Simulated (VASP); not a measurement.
# InSb3 (Pm-3m) in VASP: a series of runs

The runs below take InSb3 through single point, relaxation of cell and atoms, with r2SCAN.

Everything below comes from runs of VASP 6.6.1. Logs are shortened: lines on timing, memory, paths and dates and some standing lists are left out, and cuts for length are marked.

## Step 1: The cell of the first run

Symmetry: Pm-3m, No. 221, cubic system. Conventional cell: a = 4.493 Å, b = 4.493 Å, c = 4.493 Å, α = 90.00°, β = 90.00°, γ = 90.00°. In (site symmetry m-3m) has 12 Sb at 3.18 Å within 4.2 Å. Sb (site symmetry 4/mmm) has 4 In at 3.18 Å and 8 Sb at 3.18 Å within 4.2 Å.

## Step 2: Single point, r2SCAN

File POSCAR:

```
InSb3
1.0
    4.4929041155      0.0000000000      0.0000000000
    0.0000000000      4.4929041155      0.0000000000
    0.0000000000      0.0000000000      4.4929041155
In Sb
1 3
Direct
    0.0000000000      0.0000000000      0.0000000000
    0.0000000000      0.5000000000      0.5000000000
    0.5000000000      0.0000000000      0.5000000000
    0.5000000000      0.5000000000      0.0000000000
```

File INCAR.step1:

```
SYSTEM = InSb3
PREC = Accurate ; ENCUT = 550
ISMEAR = -1 ; SIGMA = 0.01
LREAL = .False. ; LASPH = .True.
NELM = 120 ; NBANDS = 22
GGA = PE ; ALGO = Normal
EDIFF = 1E-5 ; LWAVE = .True.
LCHARG = .False. ; GGA_COMPAT = .False.
```

File INCAR.step2:

```
SYSTEM = InSb3
PREC = Accurate ; ENCUT = 550
EDIFF = 1E-6 ; ISMEAR = -1
SIGMA = 0.01 ; LREAL = .False.
LASPH = .True. ; NELM = 120
ALGO = Normal ; ISIF = 2
LWAVE = .False. ; LCHARG = .True.
METAGGA = R2SCAN ; LMIXTAU = .True.
LELF = .True. ; LVHAR = .True.
NBANDS = 22 ; ISTART = 1
GGA_COMPAT = .False.
```

File KPOINTS:

```
regular mesh
0
Gamma
  3 3 3
  0 0 0
```

Potentials or basis: VASP PAW PBE potentials, release 64 (In_d, Sb).

Run with:

```bash
$ cat potpaw_PBE.64/In_d/POTCAR potpaw_PBE.64/Sb/POTCAR > POTCAR
$ cp INCAR.step1 INCAR
$ mpirun -np 1 vasp_std > vasp.out
$ cp INCAR.step2 INCAR
$ mpirun -np 1 vasp_std > vasp.out
```

OUTCAR:

```text
SYSTEM = InSb3
   PREC = Accurate
   ENCUT = 550
   EDIFF = 1E-6
   ISMEAR = -1
   LREAL = .False.
   LASPH = .True.
   NELM = 120
   ISIF = 2
   METAGGA = R2SCAN
   ISTART = 1

 ion  position               nearest neighbor table
   1  0.000  0.000  0.000-   2 3.18   3 3.18   4 3.18   2 3.18   3 3.18   2 3.18   4 3.18   2 3.18
                             3 3.18   4 3.18   3 3.18   4 3.18
   2  0.000  0.500  0.500-   1 3.18   3 3.18   4 3.18   1 3.18   4 3.18   1 3.18   3 3.18   1 3.18
                             3 3.18   4 3.18   4 3.18   3 3.18
   3  0.500  0.000  0.500-   1 3.18   2 3.18   4 3.18   1 3.18   4 3.18   2 3.18   4 3.18   4 3.18
                             1 3.18   2 3.18   1 3.18   2 3.18
   4  0.500  0.500  0.000-   1 3.18   2 3.18   3 3.18   2 3.18   3 3.18   1 3.18   3 3.18   3 3.18
                             1 3.18   2 3.18   2 3.18   1 3.18

  LATTYP: Found a simple cubic cell.
 ALAT       =     4.4929041155

  Lattice vectors:

 A1 = (   4.4929041155,   0.0000000000,   0.0000000000)
 A2 = (   0.0000000000,   4.4929041155,   0.0000000000)
 A3 = (   0.0000000000,   0.0000000000,   4.4929041155)

Analysis of symmetry for initial positions (statically):
=====================================================================
 Subroutine PRICEL returns:
 Original cell was already a primitive cell.

 Routine SETGRP: Setting up the symmetry group for a
 simple cubic supercell.

 Subroutine GETGRP returns: Found 48 space group operations
 (whereof 48 operations were pure point group operations)
 out of a pool of 48 trial point group operations.

The static configuration has the point symmetry O_h .

Analysis of symmetry for dynamics (positions and initial velocities):
=====================================================================
 Subroutine PRICEL returns:
 Original cell was already a primitive cell.

 Routine SETGRP: Setting up the symmetry group for a
 simple cubic supercell.

 Subroutine GETGRP returns: Found 48 space group operations
 (whereof 48 operations were pure point group operations)
 out of a pool of 48 trial point group operations.

The dynamic configuration has the point symmetry O_h .

 Subroutine INISYM returns: Found 48 space group operations
 (whereof 48 operations are pure point group operations),
 and found     1 'primitive' translations

----------------------------------------------------------------------------------------

                                     Primitive cell

  volume of cell :      90.6946
[... 72 lines left out ...]
   EDIFF  = 0.1E-05   stopping-criterion for ELM
   LREAL  =      F    real-space projection
   EDIFFG = 0.1E-04   stopping-criterion for IOM
   NSW    =      0    number of steps for IOM
   IBRION =     -1    ionic relax: 0-MD 1-quasi-New 2-CG
   NFREE  =      0    steps in history (QN), initial steepest desc. (CG)
   ISIF   =      2    stress and relaxation
   ISYM   =      2    0-nonsym 1-usesym 2-fastsym
   POTIM  = 0.5000    time-step for ionic-motion
   TEBEG  =    0.0;   TEEND  =   0.0 temperature during run
   PSTRESS=    0.0 pullay stress
   NELECT =      28.0000    total number of electrons
   NUPDOWN=      -1.0000    fix difference up-down
   EMIN   =  10.00;   EMAX   =-10.00  energy-range for DOS
   EFERMI =   0.00;   METHOD = LEGACY
   ISMEAR =    -1;   SIGMA  =   0.01  broadening in eV -4-tet -1-fermi 0-gaus
   EFERMI_NEDOS =   21; number of points for ismear=-14 and -15
   IALGO  =     38    algorithm
   IMIX   =      4    mixing-type and parameters
     AMIX     =   0.40;   BMIX     =  1.00
     AMIX_MAG =   1.60;   BMIX_MAG =  1.00
  volume/ion in A,a.u.               =      22.67       153.01
  Fermi-wavevector in a.u.,A,eV,Ry     =   1.106455  2.090896 16.656828  1.224242
  Thomas-Fermi vector in A             =   2.242956
   LORBIT       =      0    0 simple, 1 ext, 2 COOP (PROOUT), +10 PAW based schemes
   METAGGA = R2SCAN    functional components
   LHFCALC =     F    Hartree Fock is set to
   AEXX    =    0.0000 exact exchange contribution
   IVDW    =     0    specifies the selected vdW correction
   LEPSILON=     F    determine dielectric tensor
   LRPA    =     F    only Hartree local field effects (RPA)
 non-spin polarized calculation
  energy-cutoff  :      550.00
  volume of cell :       90.69
 maximum number of plane-waves:      2677
 NGX is ok and might be reduce to    36

 number of electron      28.0000015 magnetization

 Free energy of the ion-electron system (eV)
  ---------------------------------------------------
  ext. energy  EPLUGINS =         0.00000000
  ---------------------------------------------------
  free energy    TOTEN  =       -98.02029314 eV

  energy without entropy =      -98.01463523  energy(sigma->0) =      -98.01746418

 E-fermi :  10.1181     XC(G=0): -11.7099

 val. band max:        9.8037260540   @ k =   0.3333   0.0000   0.0000
 cond. band min:      10.1250120451   @ k =   0.3333   0.3333   0.0000
 fundamental gap:      0.3212859911
 Fermi energy:        10.1180805733

 k-point     1 :       0.0000    0.0000    0.0000
  band No.  band energies     occupation
      1      -4.8466      2.00000
      2      -4.8466      2.00000
      3      -4.8065      2.00000
      4      -4.8065      2.00000
      5      -4.8065      2.00000
      6      -3.9716      2.00000
[... 89 lines left out ...]
     21      17.6207      0.00000
     22      18.1988      0.00000

------------------------ aborting loop because EDIFF is reached ----------------------------------------

  FORCE on cell =-STRESS in cart. coord.  units (eV):
  Direction    XX          YY          ZZ          XY          YZ          ZX
  --------------------------------------------------------------------------------------
  -------------------------------------------------------------------------------------
  Total        8.5442737      8.5442737      8.5442737      0.0000000      0.0000000     -0.0000000
  in kB      150.9399785    150.9399785    150.9399785      0.0000000      0.0000000     -0.0000000
  external PRESSURE =     150.9399785 kB  Pullay stress =       0.0000000 kB

 VOLUME and BASIS-vectors are now :
 -----------------------------------------------------------------------------
  energy-cutoff  :      550.00
  volume of cell :       90.69
      direct lattice vectors                 reciprocal lattice vectors
     4.492904116  0.000000000  0.000000000     0.222573190  0.000000000  0.000000000
     0.000000000  4.492904116  0.000000000     0.000000000  0.222573190  0.000000000
     0.000000000  0.000000000  4.492904116     0.000000000  0.000000000  0.222573190

 POSITION                                       TOTAL-FORCE (eV/Angst)
 -----------------------------------------------------------------------------------
      0.00000      0.00000      0.00000         0.000000      0.000000      0.000000
      0.00000      2.24645      2.24645         0.000000      0.000000      0.000000
      2.24645      0.00000      2.24645         0.000000      0.000000      0.000000
      2.24645      2.24645      0.00000         0.000000      0.000000      0.000000
 -----------------------------------------------------------------------------------
    total drift:                                0.000000     -0.000000     -0.000000

  FREE ENERGIE OF THE ION-ELECTRON SYSTEM (eV)
  ---------------------------------------------------
  free  energy   TOTEN  =       -98.0202931362 eV

  energy  without entropy=      -98.0146352324  energy(sigma->0) =      -98.01746418
```

OUTCAR.step1:

```text
SYSTEM = InSb3
   PREC = Accurate
   ENCUT = 550
   ISMEAR = -1
   LREAL = .False.
   LASPH = .True.
[... 309 lines left out ...]
      0.00000      2.24645      2.24645         0.000000      0.000000      0.000000
      2.24645      0.00000      2.24645         0.000000      0.000000      0.000000
      2.24645      2.24645      0.00000         0.000000      0.000000      0.000000
 -----------------------------------------------------------------------------------
    total drift:                                0.000000     -0.000000     -0.000000

  FREE ENERGIE OF THE ION-ELECTRON SYSTEM (eV)
  ---------------------------------------------------
  free  energy   TOTEN  =       -13.6259335713 eV

  energy  without entropy=      -13.6202756676  energy(sigma->0) =      -13.62310462
```

OSZICAR.step1:

```text
N       E                     dE             d eps       ncg     rms          rms(c)
DAV:   1     0.203482613335E+03    0.20348E+03   -0.11245E+04   176   0.127E+03
DAV:   2     0.524353368017E+01   -0.19824E+03   -0.19024E+03   194   0.320E+02
DAV:   3    -0.129600720324E+02   -0.18204E+02   -0.17512E+02   232   0.947E+01
DAV:   4    -0.136577018474E+02   -0.69763E+00   -0.69659E+00   206   0.184E+01
DAV:   5    -0.136917914837E+02   -0.34090E-01   -0.34085E-01   270   0.430E+00    0.511E+00
DAV:   6    -0.136443674554E+02    0.47424E-01   -0.53954E-02   226   0.357E+00    0.292E+00
DAV:   7    -0.136264378038E+02    0.17930E-01   -0.35114E-02   230   0.216E+00    0.243E-01
DAV:   8    -0.136259483000E+02    0.48950E-03   -0.38520E-03   226   0.796E-01    0.635E-02
DAV:   9    -0.136259343749E+02    0.13925E-04   -0.14969E-04   206   0.101E-01    0.248E-02
DAV:  10    -0.136259335713E+02    0.80359E-06   -0.10052E-05   148   0.281E-02
   1 F= -.13625934E+02 E0= -.13623105E+02  d E =-.565790E-02
```

Run time: 70 s. Hardware: 1 thread of Intel Xeon 8481C, shared host; peak memory 0.21 GiB.

Results:

```
Free energy            : -98.0203 eV
Pressure               : 15.1 GPa
Band gap on the k mesh : zero (bands 14 and 15 overlap by 2.29 eV)
```

Levels at points of the mesh, in eV from the Fermi level:
| k point | band 10 | band 11 | band 12 | band 13 | band 14 | band 15 | band 16 | band 17 |
| --- | --- | --- | --- | --- | --- | --- | --- | --- |
| (0.00, 0.00, 0.00) | -5.31 | -5.31 | -3.20 | 0.92 | 0.92 | 0.92 | 2.46 | 2.46 |

Caveat: the k points lie up to 0.47 Å⁻¹ apart, too coarse for converged energies and pressures of a metal; the PAW data sets were made with another functional, which shifts forces and pressure a little; spin-orbit coupling is left out, which moves the levels of the heavy elements.

## Step 3: Single point, r2SCAN

This run uses another cell than the first one, of 27.08 Å³/atom.

File POSCAR:

```
InSb3
1.0
    4.7668284683      0.0000000000      0.0000000000
    0.0000000000      4.7668284683      0.0000000000
    0.0000000000      0.0000000000      4.7668284683
In Sb
1 3
Direct
    0.0000000000      0.0000000000      0.0000000000
    0.0000000000      0.5000000000      0.5000000000
    0.5000000000      0.0000000000      0.5000000000
    0.5000000000      0.5000000000      0.0000000000
```

File INCAR.step1:

```
PREC = Accurate
ENCUT = 550
ISMEAR = -1
SIGMA = 0.01
LREAL = F
LASPH = T
NELM = 120
NBANDS = 22
GGA = PE
ALGO = Normal
EDIFF = 1E-5
LWAVE = T
LCHARG = F
GGA_COMPAT = F
```

File INCAR.step2:

```
PREC = Accurate
ENCUT = 550
EDIFF = 1E-6
ISMEAR = -1
SIGMA = 0.01
LREAL = F
LASPH = T
NELM = 120
ALGO = Normal
ISIF = 2
LWAVE = F
LCHARG = F
METAGGA = R2SCAN
LMIXTAU = T
NBANDS = 22
ISTART = 1
GGA_COMPAT = F
```

File KPOINTS:

```
Automatic mesh
0
Gamma
  3 3 3
```

Potentials or basis: VASP PAW PBE potentials, release 64 (In_d, Sb).

Run with:

```bash
$ cat potpaw_PBE.64/In_d/POTCAR potpaw_PBE.64/Sb/POTCAR > POTCAR
$ cp INCAR.step1 INCAR
$ mpirun -np 1 vasp_std > vasp.out
$ cp INCAR.step2 INCAR
$ mpirun -np 1 vasp_std > vasp.out
```

Run time: 87 s. Hardware: 1 thread of Intel Xeon (Emerald Rapids), shared host; peak memory 0.22 GiB.

The run converged. Its results:

```
Free energy            : -98.7177 eV
Pressure               : 0.0 GPa
Band gap on the k mesh : zero (bands 14 and 15 overlap by 1.84 eV)
```

Levels at points of the mesh, in eV from the Fermi level:
| k point | band 11 | band 12 | band 13 | band 14 | band 15 | band 16 |
| --- | --- | --- | --- | --- | --- | --- |
| (0.00, 0.00, 0.00) | -4.55 | -3.37 | 0.59 | 0.59 | 0.59 | 2.03 |

Caveat: the k points lie up to 0.44 Å⁻¹ apart, too coarse for converged energies and pressures of a metal; the PAW data sets were made with another functional, which shifts forces and pressure a little; spin-orbit coupling is left out, which moves the levels of the heavy elements.

## Step 4: Relaxation of cell and atoms, r2SCAN

This run uses another cell than the first one, of 27.30 Å³/atom.

File POSCAR:

```
InSb3
1.0
    4.7800000000      0.0000000000      0.0000000000
    0.0000000000      4.7800000000      0.0000000000
    0.0000000000      0.0000000000      4.7800000000
In Sb
1 3
Direct
    0.0000000000      0.0000000000      0.0000000000
    0.0000000000      0.5000000000      0.5000000000
    0.5000000000      0.0000000000      0.5000000000
    0.5000000000      0.5000000000      0.0000000000
```

Edit INCAR.step1 of step 3 so:

```diff
@@ -7,3 +7,2 @@
 NELM = 120
-NBANDS = 22
 GGA = PE
@@ -14 +13,6 @@
 GGA_COMPAT = F
+IBRION = 2
+ISIF = 3
+EDIFFG = -0.005
+NELMIN = 4
+NSW = 100
```

File INCAR.step2:

```
PREC = Accurate
ENCUT = 550
EDIFF = 1E-7
ISMEAR = -1
SIGMA = 0.01
LREAL = F
LASPH = T
NELM = 120
ALGO = Normal
ISIF = 3
LWAVE = F
LCHARG = F
METAGGA = R2SCAN
LMIXTAU = T
IBRION = 2
NSW = 80
EDIFFG = -0.02
ISTART = 1
GGA_COMPAT = F
NELMIN = 4
```

KPOINTS is that of step 3.

Potentials or basis: VASP PAW PBE potentials, release 64 (In_d, Sb).

Run with:

```bash
$ cat potpaw_PBE.64/In_d/POTCAR potpaw_PBE.64/Sb/POTCAR > POTCAR
$ cp INCAR.step1 INCAR
$ mpirun -np 1 vasp_std > vasp.out
$ cp INCAR.step2 INCAR
$ mpirun -np 1 vasp_std > vasp.out
```

OUTCAR:

```text
PREC = Accurate
   ENCUT = 550
   EDIFF = 1E-7
   ISMEAR = -1
   LREAL = F
   LASPH = T
   NELM = 120
   ISIF = 3
   METAGGA = R2SCAN
   IBRION = 2
   NSW = 80
   EDIFFG = -0.02
   ISTART = 1
   NELMIN = 4

 ion  position               nearest neighbor table
   1  0.000  0.000  0.000-   2 3.38   3 3.38   4 3.38   2 3.38   3 3.38   2 3.38   4 3.38   2 3.38
                             3 3.38   4 3.38   3 3.38   4 3.38
   2  0.000  0.500  0.500-   1 3.38   3 3.38   4 3.38   1 3.38   4 3.38   1 3.38   3 3.38   1 3.38
                             3 3.38   4 3.38   4 3.38   3 3.38
   3  0.500  0.000  0.500-   1 3.38   2 3.38   4 3.38   1 3.38   4 3.38   2 3.38   4 3.38   4 3.38
                             1 3.38   2 3.38   1 3.38   2 3.38
   4  0.500  0.500  0.000-   1 3.38   2 3.38   3 3.38   2 3.38   3 3.38   1 3.38   3 3.38   3 3.38
                             1 3.38   2 3.38   2 3.38   1 3.38

  LATTYP: Found a simple cubic cell.
 ALAT       =     4.7800000000

  Lattice vectors:

 A1 = (   4.7800000000,   0.0000000000,   0.0000000000)
 A2 = (   0.0000000000,   4.7800000000,   0.0000000000)
 A3 = (   0.0000000000,   0.0000000000,   4.7800000000)

Analysis of symmetry for initial positions (statically):
=====================================================================
 Subroutine PRICEL returns:
 Original cell was already a primitive cell.

[... 144 lines left out ...]

 number of electron      28.0000006 magnetization

 Free energy of the ion-electron system (eV)
  ---------------------------------------------------
  ext. energy  EPLUGINS =         0.00000000
  ---------------------------------------------------
  free energy    TOTEN  =       -98.71630681 eV

  energy without entropy =      -98.71064890  energy(sigma->0) =      -98.71347786

------------------------ aborting loop because EDIFF is reached ----------------------------------------

  FORCE on cell =-STRESS in cart. coord.  units (eV):
  Direction    XX          YY          ZZ          XY          YZ          ZX
  --------------------------------------------------------------------------------------
  -------------------------------------------------------------------------------------
  Total       -0.3372744     -0.3372744     -0.3372744     -0.0000000      0.0000000      0.0000000
  in kB       -4.9477793     -4.9477793     -4.9477793     -0.0000000      0.0000000      0.0000000
  external PRESSURE =      -4.9477793 kB  Pullay stress =       0.0000000 kB
[... 63 lines left out ...]
--------------------------------------- Ionic step        3  -------------------------------------------

 number of electron      28.0000007 magnetization

 Free energy of the ion-electron system (eV)
  ---------------------------------------------------
  ext. energy  EPLUGINS =         0.00000000
  ---------------------------------------------------
  free energy    TOTEN  =       -98.71785198 eV

  energy without entropy =      -98.71219408  energy(sigma->0) =      -98.71502303

 E-fermi :   7.9219     XC(G=0): -10.8003

 val. band max:        7.3945398592   @ k =   0.3333   0.0000   0.0000
 cond. band min:       7.9288755355   @ k =   0.3333   0.3333   0.0000
 fundamental gap:      0.5343356762
 Fermi energy:         7.9219440637

 k-point     1 :       0.0000    0.0000    0.0000
  band No.  band energies     occupation
      1      -7.0769      2.00000
      2      -7.0769      2.00000
      3      -7.0605      2.00000
      4      -7.0605      2.00000
      5      -7.0605      2.00000
      6      -4.8781      2.00000
[... 104 lines left out ...]
  FREE ENERGIE OF THE ION-ELECTRON SYSTEM (eV)
  ---------------------------------------------------
  free  energy   TOTEN  =       -98.7178519831 eV

  energy  without entropy=      -98.7121940794  energy(sigma->0) =      -98.71502303

 reached required accuracy - stopping structural energy minimisation
```

OSZICAR.step1:

```text
N       E                     dE             d eps       ncg     rms          rms(c)
DAV:   1     0.191573361021E+03    0.19157E+03   -0.11363E+04   144   0.148E+03
DAV:   2     0.414621905654E+01   -0.18743E+03   -0.18314E+03   146   0.323E+02
DAV:   3    -0.137558563977E+02   -0.17902E+02   -0.17050E+02   204   0.980E+01
DAV:   4    -0.144231804207E+02   -0.66732E+00   -0.66283E+00   156   0.187E+01
[... 14 lines left out ...]
       N       E                     dE             d eps       ncg     rms          rms(c)
DAV:   1    -0.144024000720E+02   -0.32288E-03   -0.83589E-03   178   0.133E+00    0.106E-01
DAV:   2    -0.144021514015E+02    0.24867E-03   -0.62196E-04   170   0.418E-01    0.378E-02
DAV:   3    -0.144021092039E+02    0.42198E-04   -0.12433E-04   156   0.170E-01    0.145E-02
DAV:   4    -0.144021096922E+02   -0.48831E-06   -0.12293E-05   100   0.204E-02
   3 F= -.14402110E+02 E0= -.14399281E+02  d E =-.219980E-03
```

Run time: 2.9 min. Hardware: 1 thread of Intel Xeon 8481C, shared host; peak memory 0.26 GiB.

Results:

```
Free energy                           : -98.7179 eV
Relaxed volume                        : 27.06 Å³/atom
Relaxed cell                          : a = 4.766 Å, b = 4.766 Å, c = 4.766 Å, α = 90.00°, β = 90.00°, γ = 90.00°
Space group after relaxing (to 0.1 Å) : Pm-3m (No. 221)
Energy gained by relaxing             : 0.4 meV/atom
Ionic steps                           : 3
Pressure after relaxing               : 0.0 GPa
Band gap on the k mesh                : zero (bands 14 and 15 overlap by 1.84 eV)
```

The path:
| step | energy change (eV) | largest force (eV/Å) | pressure (GPa) | volume (Å³) |
| --- | --- | --- | --- | --- |
| 1 | 0.0000 | 0.0000 | -0.49 | 109.22 |
| 2 | -0.0014 | 0.0000 | 0.18 | 107.89 |
| 3 | -0.0015 | 0.0000 | 0.01 | 108.23 |

Final structure:
```
CELL_PARAMETERS angstrom
4.76556 0.00000 0.00000
0.00000 4.76556 0.00000
0.00000 0.00000 4.76556
ATOMIC_POSITIONS crystal
In 0.00000 0.00000 0.00000
Sb 0.00000 0.50000 0.50000
Sb 0.50000 0.00000 0.50000
Sb 0.50000 0.50000 0.00000
```

Caveat: the k points lie up to 0.44 Å⁻¹ apart in the final cell, too coarse for converged energies and pressures of a metal; the PAW data sets were made with another functional, which shifts forces and pressure a little; spin-orbit coupling is left out, which moves the levels of the heavy elements.

(Part 1 of 2 ends here.)

The gap in the log of VASP goes by the Fermi energy; the results here count the filled bands.